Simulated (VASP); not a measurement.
# Si2Ge (P-3m1) in VASP: single point with PBE

Aim: the single point of Si2Ge with PBE.

Program: VASP 6.6.1. These are calculated values, not measurements. Logs are shortened: lines on timing, memory, paths and dates and some standing lists are left out, and cuts for length are marked.

### Step 1. The cell of the first run

Symmetry: P-3m1, No. 164, trigonal system. Conventional cell: a = 3.899 Å, b = 3.899 Å, c = 9.554 Å, α = 90.00°, β = 90.00°, γ = 120.00°. Within 3.1 Å of Si (site symmetry 3m) lie 3 Si at 2.38 Å and 1 Ge at 2.40 Å. Within 3.1 Å of Si (site symmetry 3m) lie 4 Si at 2.36 to 2.38 Å. Ge (site symmetry 3m) has 1 Si at 2.40 Å and 3 Ge at 2.41 Å within 3.2 Å.

### Step 2. Single point, PBE

INCAR reads:

```
ALGO = Normal ; EDIFF = 1E-6
ENCUT = 520 ; GGA = PE
ISIF = 2 ; ISMEAR = 0
LASPH = True ; LCHARG = True
LELF = True ; LREAL = False
LVHAR = True ; LWAVE = False
NBANDS = 31 ; NELM = 80
PREC = Accurate ; SIGMA = 0.01
```

KPOINTS reads:

```
k-points
0
Gamma
  6 6 2
```

POSCAR reads:

```
Si2Ge
1.0
    3.8994911291      0.0000000000      0.0000000000
   -1.9497455645      3.3770583796      0.0000000000
    0.0000000000      0.0000000000      9.5539021419
Si Ge
4 2
Direct
    0.3333333333      0.6666666667      0.7034775588
    0.0000000000      0.0000000000      0.3763791991
    0.0000000000      0.0000000000      0.6236208009
    0.6666666667      0.3333333333      0.2965224412
    0.6666666667      0.3333333333      0.0454279632
    0.3333333333      0.6666666667      0.9545720368
```

Potentials or basis: VASP PAW PBE potentials, release 64 (Si, Ge_d).

On the command line:

```console
$ cat potpaw_PBE.64/Si/POTCAR potpaw_PBE.64/Ge_d/POTCAR > POTCAR
$ mpirun -np 1 vasp_std > vasp.out
```

OUTCAR:

```text
EDIFF = 1E-6
   ENCUT = 520
   GGA = PE
   ISIF = 2
   ISMEAR = 0
   LASPH = True
   LREAL = False
   NELM = 80
   PREC = Accurate

 ion  position               nearest neighbor table
   1  0.333  0.667  0.703-   3 2.38   3 2.38   3 2.38   6 2.40
   2  0.000  0.000  0.376-   3 2.36   4 2.38   4 2.38   4 2.38
   3  0.000  0.000  0.624-   2 2.36   1 2.38   1 2.38   1 2.38
   4  0.667  0.333  0.297-   2 2.38   2 2.38   2 2.38   5 2.40
   5  0.667  0.333  0.045-   4 2.40   6 2.41   6 2.41   6 2.41
   6  0.333  0.667  0.955-   1 2.40   5 2.41   5 2.41   5 2.41

  LATTYP: Found a hexagonal cell.
 ALAT       =     3.8994911291
 C/A-ratio  =     2.4500381782

  Lattice vectors:

 A1 = (   3.8994911291,   0.0000000000,   0.0000000000)
 A2 = (  -1.9497455645,   3.3770583796,   0.0000000000)
 A3 = (   0.0000000000,   0.0000000000,   9.5539021419)

Analysis of symmetry for initial positions (statically):
=====================================================================
 Subroutine PRICEL returns:
 Original cell was already a primitive cell.

 Routine SETGRP: Setting up the symmetry group for a
 hexagonal supercell.

 Subroutine GETGRP returns: Found 12 space group operations
 (whereof 12 operations were pure point group operations)
 out of a pool of 24 trial point group operations.

The static configuration has the point symmetry D_3d.

Analysis of symmetry for dynamics (positions and initial velocities):
=====================================================================
 Subroutine PRICEL returns:
 Original cell was already a primitive cell.

 Routine SETGRP: Setting up the symmetry group for a
 hexagonal supercell.

 Subroutine GETGRP returns: Found 12 space group operations
 (whereof 12 operations were pure point group operations)
 out of a pool of 24 trial point group operations.

The dynamic configuration has the point symmetry D_3d.

 Subroutine INISYM returns: Found 12 space group operations
 (whereof 12 operations are pure point group operations),
 and found     1 'primitive' translations

----------------------------------------------------------------------------------------

                                     Primitive cell

  volume of cell :     125.8135

  direct lattice vectors                    reciprocal lattice vectors
     3.899491129  0.000000000  0.000000000     0.256443717  0.148057849  0.000000000
    -1.949745564  3.377058380  0.000000000     0.000000000  0.296115698  0.000000000
     0.000000000  0.000000000  9.553902142     0.000000000  0.000000000  0.104669274

  length of vectors
     3.899491129  3.899491129  9.553902142     0.296115698  0.296115698  0.104669274

  position of ions in fractional coordinates (direct lattice)
     0.333333333  0.666666667  0.703477559
     0.000000000  0.000000000  0.376379199
     0.000000000  0.000000000  0.623620801
     0.666666667  0.333333333  0.296522441
     0.666666667  0.333333333  0.045427963
     0.333333333  0.666666667  0.954572037

  ion indices of the primitive-cell ions
   primitive index   ion index
                 1           1
                 2           2
                 3           3
                 4           4
                 5           5
                 6           6

----------------------------------------------------------------------------------------

 KPOINTS: k-points

Automatic generation of k-mesh.
 Grid dimensions read from file:
 generate k-points for:    6    6    2

 Generating k-lattice:

  Cartesian coordinates                     Fractional coordinates (reciprocal lattice)
     0.042740620  0.024676308  0.000000000     0.166666667 -0.000000000  0.000000000
     0.000000000  0.049352616  0.000000000     0.000000000  0.166666667  0.000000000
     0.000000000  0.000000000  0.052334637     0.000000000  0.000000000  0.500000000

  Length of vectors
     0.049352616  0.049352616  0.052334637

  Shift w.r.t. Gamma in fractional coordinates (k-lattice)
     0.000000000  0.000000000  0.000000000

 Subroutine IBZKPT returns following result:
 ===========================================

 Found     14 irreducible k-points:

 Following reciprocal coordinates:
            Coordinates               Weight
  0.000000  0.000000  0.000000      1.000000
  0.166667  0.000000  0.000000      6.000000
  0.333333  0.000000  0.000000      6.000000
  0.500000  0.000000  0.000000      3.000000
  0.166667  0.166667  0.000000      6.000000
  0.333333  0.166667  0.000000     12.000000
  0.333333  0.333333  0.000000      2.000000
  0.000000  0.000000  0.500000      1.000000
  0.166667  0.000000  0.500000      6.000000
  0.333333  0.000000  0.500000      6.000000
  0.500000  0.000000  0.500000      3.000000
  0.166667  0.166667  0.500000      6.000000
  0.333333  0.166667  0.500000     12.000000
  0.333333  0.333333  0.500000      2.000000
   k-points           NKPTS =     14   k-points in BZ     NKDIM =     14   number of bands    NBANDS=     31
   number of dos      NEDOS =    301   number of ions     NIONS =      6
   total plane-waves  NPLWV =  64800
   dimension x,y,z NGX =    30 NGY =   30 NGZ =   72
   dimension x,y,z NGXF=    60 NGYF=   60 NGZF=  144
   ions per type =               4   2
   NGX,Y,Z   is equivalent  to a cutoff of  12.79, 12.79, 12.53 a.u.
   NGXF,Y,Z  is equivalent  to a cutoff of  25.58, 25.58, 25.06 a.u.
 SYSTEM =  unknown system
   PREC   = accura    normal or accurate (medium, high low for compatibility)
   ISTART =      0    job   : 0-new  1-cont  2-samecut
   ICHARG =      2    charge: 1-file 2-atom 10-const
   ISPIN  =      1    spin polarized calculation?
   LNONCOLLINEAR =      F non collinear calculations
   LSORBIT =      F    spin-orbit coupling
   LASPH  =      T    aspherical Exc in radial PAW
   ENCUT  =  520.0 eV  38.22 Ry    6.18 a.u.   7.25  7.25 17.76*2*pi/ulx,y,z
   NELM   =     80;   NELMIN=  2; NELMDL= -5     # of ELM steps
   EDIFF  = 0.1E-05   stopping-criterion for ELM
   LREAL  =      F    real-space projection
   EDIFFG = 0.1E-04   stopping-criterion for IOM
   NSW    =      0    number of steps for IOM
   IBRION =     -1    ionic relax: 0-MD 1-quasi-New 2-CG
   NFREE  =      0    steps in history (QN), initial steepest desc. (CG)
   ISIF   =      2    stress and relaxation
   ISYM   =      2    0-nonsym 1-usesym 2-fastsym
   POTIM  = 0.5000    time-step for ionic-motion
   TEBEG  =    0.0;   TEEND  =   0.0 temperature during run
   PSTRESS=    0.0 pullay stress
   NELECT =      44.0000    total number of electrons
   NUPDOWN=      -1.0000    fix difference up-down
   EMIN   =  10.00;   EMAX   =-10.00  energy-range for DOS
   EFERMI =   0.00;   METHOD = LEGACY
   ISMEAR =     0;   SIGMA  =   0.01  broadening in eV -4-tet -1-fermi 0-gaus
   EFERMI_NEDOS =   21; number of points for ismear=-14 and -15
   IALGO  =     38    algorithm
   IMIX   =      4    mixing-type and parameters
     AMIX     =   0.40;   BMIX     =  1.00
     AMIX_MAG =   1.60;   BMIX_MAG =  1.00
  volume/ion in A,a.u.               =      20.97       141.51
  Fermi-wavevector in a.u.,A,eV,Ry     =   1.153409  2.179627 18.100539  1.330352
  Thomas-Fermi vector in A             =   2.290053
   LORBIT       =      0    0 simple, 1 ext, 2 COOP (PROOUT), +10 PAW based schemes
   GGA     = PE    functional components
   LHFCALC =     F    Hartree Fock is set to
   AEXX    =    0.0000 exact exchange contribution
   IVDW    =     0    specifies the selected vdW correction
   LEPSILON=     F    determine dielectric tensor
   LRPA    =     F    only Hartree local field effects (RPA)
 non-spin polarized calculation
 Gauss-broadening in eV      SIGMA  =   0.01
  energy-cutoff  :      520.00
  volume of cell :      125.81
 maximum number of plane-waves:      3432
 NGX is ok and might be reduce to    30
   NGX = 15   NGY = 15   NGZ = 35

 number of electron      43.9999985 magnetization

 Free energy of the ion-electron system (eV)
  ---------------------------------------------------
  ext. energy  EPLUGINS =         0.00000000
  ---------------------------------------------------
  free energy    TOTEN  =       -30.56566763 eV

  energy without entropy =      -30.56566763  energy(sigma->0) =      -30.56566763

 E-fermi :   5.7248     XC(G=0):  -9.5825

 val. band max:        5.6283268582   @ k =   0.0000   0.0000   0.0000
 cond. band min:       6.1503726866   @ k =   0.5000   0.0000   0.0000
 fundamental gap:      0.5220458284
 Fermi energy:         5.7247995386

 k-point     1 :       0.0000    0.0000    0.0000
  band No.  band energies     occupation
      1     -18.9323      2.00000
      2     -18.9323      2.00000
      3     -18.8468      2.00000
      4     -18.8468      2.00000
      5     -18.7733      2.00000
      6     -18.7669      2.00000
[... 23 lines left out ...]
     30       8.7129      0.00000
     31       9.5295      0.00000

 k-point     2 :       0.1667    0.0000    0.0000
  band No.  band energies     occupation
      1     -18.9380      2.00000
      2     -18.9313      2.00000
      3     -18.8398      2.00000
      4     -18.8285      2.00000
      5     -18.7771      2.00000
      6     -18.7614      2.00000
[... 23 lines left out ...]
     30       9.7332      0.00000
     31       9.9387      0.00000

 k-point     3 :       0.3333    0.0000    0.0000
  band No.  band energies     occupation
      1     -18.9439      2.00000
      2     -18.9173      2.00000
      3     -18.8389      2.00000
      4     -18.8102      2.00000
      5     -18.7937      2.00000
      6     -18.7208      2.00000
[... 23 lines left out ...]
     30      10.5452      0.00000
     31      10.9025      0.00000

 k-point     4 :       0.5000    0.0000    0.0000
  band No.  band energies     occupation
      1     -18.9452      2.00000
      2     -18.8965      2.00000
      3     -18.8534      2.00000
      4     -18.8292      2.00000
      5     -18.7731      2.00000
      6     -18.7131      2.00000
[... 23 lines left out ...]
     30      10.4655      0.00000
     31      11.7179      0.00000

 k-point     5 :       0.1667    0.1667    0.0000
  band No.  band energies     occupation
      1     -18.9486      2.00000
      2     -18.9180      2.00000
      3     -18.8318      2.00000
      4     -18.8149      2.00000
      5     -18.7835      2.00000
      6     -18.7452      2.00000
[... 23 lines left out ...]
     30       9.7679      0.00000
     31       9.9982      0.00000
[... 202 lines left out ...]
     30      12.6113      0.00000
     31      12.8551      0.00000

 k-point    12 :       0.1667    0.1667    0.5000
  band No.  band energies     occupation
      1     -18.9487      2.00000
      2     -18.9180      2.00000
      3     -18.8318      2.00000
      4     -18.8149      2.00000
      5     -18.7835      2.00000
      6     -18.7452      2.00000
[... 23 lines left out ...]
     30      10.1990      0.00000
     31      10.8673      0.00000

 k-point    13 :       0.3333    0.1667    0.5000
  band No.  band energies     occupation
      1     -18.9565      2.00000
      2     -18.8923      2.00000
      3     -18.8495      2.00000
      4     -18.8055      2.00000
      5     -18.7729      2.00000
      6     -18.7259      2.00000
[... 23 lines left out ...]
     30      10.7075      0.00000
     31      11.0323      0.00000

 k-point    14 :       0.3333    0.3333    0.5000
  band No.  band energies     occupation
      1     -18.9649      2.00000
      2     -18.8689      2.00000
      3     -18.8689      2.00000
      4     -18.7561      2.00000
      5     -18.7561      2.00000
      6     -18.7511      2.00000
[... 23 lines left out ...]
     30      11.2406      0.00000
     31      11.5165      0.00000

------------------------ aborting loop because EDIFF is reached ----------------------------------------

  FORCE on cell =-STRESS in cart. coord.  units (eV):
  Direction    XX          YY          ZZ          XY          YZ          ZX
  --------------------------------------------------------------------------------------
  -------------------------------------------------------------------------------------
  Total        1.5586196      1.5586196      1.2542245      0.0000000      0.0000000     -0.0000000
  in kB       19.8483052     19.8483052     15.9719734      0.0000000      0.0000000     -0.0000000
  external PRESSURE =      18.5561946 kB  Pullay stress =       0.0000000 kB

 VOLUME and BASIS-vectors are now :
 -----------------------------------------------------------------------------
  energy-cutoff  :      520.00
  volume of cell :      125.81
      direct lattice vectors                 reciprocal lattice vectors
     3.899491129  0.000000000  0.000000000     0.256443717  0.148057849  0.000000000
    -1.949745564  3.377058380  0.000000000     0.000000000  0.296115698  0.000000000
     0.000000000  0.000000000  9.553902142     0.000000000  0.000000000  0.104669274

 POSITION                                       TOTAL-FORCE (eV/Angst)
 -----------------------------------------------------------------------------------
     -0.00000      2.25137      6.72096         0.000000      0.000000     -0.081233
      0.00000      0.00000      3.59589         0.000000     -0.000000      0.002551
      0.00000      0.00000      5.95801         0.000000      0.000000     -0.002551
      1.94975      1.12569      2.83295         0.000000     -0.000000      0.081233
      1.94975      1.12569      0.43401         0.000000      0.000000      0.080805
     -0.00000      2.25137      9.11989        -0.000000      0.000000     -0.080805
 -----------------------------------------------------------------------------------
    total drift:                               -0.000000      0.000000     -0.000000

  FREE ENERGIE OF THE ION-ELECTRON SYSTEM (eV)
  ---------------------------------------------------
  free  energy   TOTEN  =       -30.5656676293 eV

  energy  without entropy=      -30.5656676293  energy(sigma->0) =      -30.56566763
```

Run time: 34 s. Hardware: 1 thread of Intel Xeon Platinum 8559C (Emerald Rapids), shared host; peak memory 0.25 GiB.

What came out:

| Property | Result |
| --- | --- |
| Free energy | -30.5657 eV |
| Pressure | 1.9 GPa |
| Largest force | 0.081 eV/Å |
| Band gap on the k mesh | 0.52 eV, indirect (least direct gap 1.00 eV) |

Forces on the atoms (eV/Å):
```
Si   0.000  0.000 -0.081
Si   0.000  0.000  0.003
Si   0.000  0.000 -0.003
Si   0.000  0.000  0.081
Ge   0.000  0.000  0.081
Ge   0.000  0.000 -0.081
```

A k mesh can miss the band edges. Expect the measured gap to be larger: semilocal functionals such as PBE lack the derivative discontinuity.
